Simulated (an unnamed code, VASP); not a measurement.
# Two plane-wave programs on NaEuC4

Contents of INCAR:

```
ALGO = Normal ; EDIFF = 1E-6
ENCUT = 520 ; GGA = PE
ISIF = 2 ; ISMEAR = 0
ISPIN = 2 ; LASPH = True
LCHARG = False ; LMAXMIX = 6
LORBIT = 11 ; LREAL = False
LWAVE = False ; MAGMOM = 0 7 0 0 0 0
NBANDS = 33 ; NELM = 150
PREC = Accurate ; SIGMA = 0.1
```

File KPOINTS:

```
k-points
0
Gamma
  6 6 4
```

File POSCAR:

```
NaEuC4
1.0
    3.6630646900      0.0000000000      0.0000000000
    0.0000000000      3.6630646900      0.0000000000
    0.0000000000      0.0000000000      6.1693162900
Na Eu C
1 1 4
Direct
    0.5000000000      0.5000000000      0.5000000000
    0.0000000000      0.0000000000      0.0000000000
    0.0000000000      0.0000000000      0.6038380300
    0.5000000000      0.5000000000      0.1051980000
    0.5000000000      0.5000000000      0.8948020000
    0.0000000000      0.0000000000      0.3961619700
```

Input for the unnamed code:

```yaml
crystal:
  lattice:
    - [3.66306469, 0.0, 0.0]
    - [0.0, 3.66306469, 0.0]
    - [0.0, 0.0, 6.16931629]
  atoms:
    - { symbol: Na, position: [0.5, 0.5, 0.5] }
    - { symbol: Eu, position: [0.0, 0.0, 0.0], spin: 7.0 }
    - { symbol: C, position: [0.0, 0.0, 0.60383803] }
    - { symbol: C, position: [0.5, 0.5, 0.105198] }
    - { symbol: C, position: [0.5, 0.5, 0.894802] }
    - { symbol: C, position: [0.0, 0.0, 0.39616197] }
basis:
  ecutwfc: 420
kpoints:
  mp_grid: { grid: [6, 6, 4] }
hamiltonian:
  xc: pbe
scf:
  occupations: { method: gaussian, width: 0.1 }
  lower_state_search: "off"
output:
  forces: true
  stress: true
  eigenvalues: true
  populations: true
magnetization:
  spin_polarized: true
```

Change from the starting cell: species swapped into the CeDyC4 type (P4/mmm, No. 123).

Alike in both runs: task single point; functional PBE; k mesh 6 × 6 × 4; occupations gaussian, width 0.1 eV; collinear spin.

|  | VASP | unnamed code |
| --- | --- | --- |
| version | VASP 6.6.1 | unnamed code |
| potentials or method | VASP PAW PBE potentials, release 64 (Na_pv, Eu, C) | scalar-relativistic, plane waves, PAW |
| plane-wave cutoff (eV) | 520 | 420 |
| valence electrons in the cell | 40 | 42 |

VASP gave:

| Item | Value |
| --- | --- |
| gap on the k mesh at the Fermi level (eV) | none |
| pressure (GPa) | 8.2 |
| traceless stress, the component that is largest in VASP (GPa) | -8.52 |
| rms of the force components (eV/Å) | 0.951 |
| net moment per atom (μB) | 1.00 |
| size of the moment on the site where the two differ most (μB) | 0.11 |

Problem. Which values does the unnamed code return?

Solution. gap on the k mesh at the Fermi level (eV): none; pressure (GPa): 7.8; traceless stress, the component that is largest in VASP (GPa): -9.17; rms of the force components (eV/Å): 1.007; net moment per atom (μB): 1.00; size of the moment on the site where the two differ most (μB): 0.06.

Site moments also hang on the region over which each program counts them. Atom by atom the forces differ by 0.056 eV/Å (rms over components). A gap of «none» marks a metal or a gap that the smearing closes. The functional is the same, so the differences come from potentials, cutoffs and numerics. VASP's potentials hold 40 valence electrons a cell and the unnamed code's 42, so a difference there can come from the potentials and not from the codes.

Spin-orbit coupling is off throughout.

Run times:

|  | unnamed code | VASP |
| --- | --- | --- |
| wall time | 17 s | not given |
| run on | 1 thread | 1 core |
| processor | Arm Neoverse V2 | AMD EPYC 9R45 (Zen 5) |
| launch command | `dft run input.yaml --threads 1 --pin off --max-ram 2560MiB --backend cpu --events-out ev --progress --plain --runs-dir out` | `mpirun -np 1 vasp_std > vasp.out` |

Each time is that of a single run on a host shared with other jobs, which can slow it. A run may also have computed things that aren't shown. The unnamed code was a development build. These times show the scale of the cost.
